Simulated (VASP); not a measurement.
Here is a VASP 6.6.1 calculation.

The input POSCAR:

```
Rb
1.0
    1.6792155079      1.6792155079      1.6792155079
   -1.6792155079      1.6792155079      1.6792155079
   -1.6792155079     -1.6792155079      1.6792155079
Rb
1
Direct
    0.0000000000      0.0000000000      0.0000000000
```

The input INCAR.step1:

```
ALGO = Normal
EDIFF = 1E-4
ENCUT = 520
GGA = PE
ISMEAR = 1
LASPH = True
LCHARG = False
LREAL = False
LWAVE = True
NBANDS = 10
NELM = 60
PREC = Accurate
SIGMA = 0.1
```

INCAR.step2

```
ALGO = Normal
EDIFF = 1E-7
ENCUT = 520
ISIF = 2
ISMEAR = 1
ISTART = 1
LASPH = True
LCHARG = True
LELF = True
LMIXTAU = True
LREAL = False
LVHAR = True
LWAVE = False
METAGGA = R2SCAN
NBANDS = 10
NELM = 60
PREC = Accurate
SIGMA = 0.1
```

Contents of KPOINTS:

```
k-points
0
Gamma
  7 7 7
```

Potentials or basis: VASP PAW PBE potentials, release 64 (Rb_sv).

Command:

```sh
$ cat potpaw_PBE.64/Rb_sv/POTCAR > POTCAR
$ cp INCAR.step1 INCAR
$ mpirun -np 1 vasp_std > vasp.out
$ cp INCAR.step2 INCAR
$ mpirun -np 1 vasp_std > vasp.out
```

Question: Estimate the pressure.

Answer: 46.2 GPa.

Question: Estimate the band gap on the k mesh.

Answer: Zero (an odd number of electrons rules out a gap without spin polarisation).

Caveat: the k points lie up to 0.38 Å⁻¹ apart, too coarse for converged energies and pressures of a metal; the PAW data sets were made with another functional, which shifts forces and pressure a little.

The r2SCAN single point behind this took 40 s of wall time on one MPI rank of AMD EPYC 7R43 (Zen 3). The host was shared with other jobs, which can slow a run.
